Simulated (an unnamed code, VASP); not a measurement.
# P in VASP and in the unnamed code

```xyz
4
Lattice="3.0873 0.0000 0.0000 0.0000 32.7823 0.0000 0.0000 0.0000 4.4369" Properties=species:S:1:pos:R:3 pbc="T T T"
P     0.0000   31.7886    2.5850
P     0.0000    0.9937    1.8519
P     1.5437    0.9937    0.3666
P     1.5437   31.7886    4.0703
```

Change from the starting cell: strain -0.0600 x Voigt [1, 1, 0, 0, 0, 0], atoms carried along.

Alike in both runs: task single point; functional PBEsol; k mesh 8 × 1 × 6; occupations gaussian, width 0.05 eV; no spin polarisation.

|  | VASP | unnamed code |
| --- | --- | --- |
| version | VASP 6.6.1 | unnamed code |
| potentials or method | VASP PAW PBE potentials, release 64 (P) | scalar-relativistic, plane waves, PAW |
| plane-wave cutoff (eV) | 520 | 420 |
| valence electrons in the cell | 20 | 20 |

|  | VASP | unnamed code | unnamed code less VASP |
| --- | --- | --- | --- |
| gap on the k mesh at the Fermi level (eV) | 0.80 | 0.77 | -0.031 |
| least direct gap on the mesh (eV) | 1.00 | 0.98 | -0.016 |
| rms of the force components (eV/Å) | 0.815 | 0.831 | +0.0161 |

VASP's potentials were made for PBE, not for PBEsol. Atom by atom the forces differ by 0.017 eV/Å (rms over components). With one functional, cell and mesh, what is left measures potentials, basis and numerics.

How long it took:

- unnamed code: 6.6 s of wall time on 1 thread of an Intel Xeon Platinum 8488C (Sapphire Rapids), started by `dft run input.yaml --threads 1 --pin off --max-ram 2560MiB --backend cpu --events-out ev --progress --plain --runs-dir out`.

Each run was timed once on a shared host, so it is rough. A run may also have computed things that aren't shown. The unnamed code was a development build. These times show the scale of the cost.
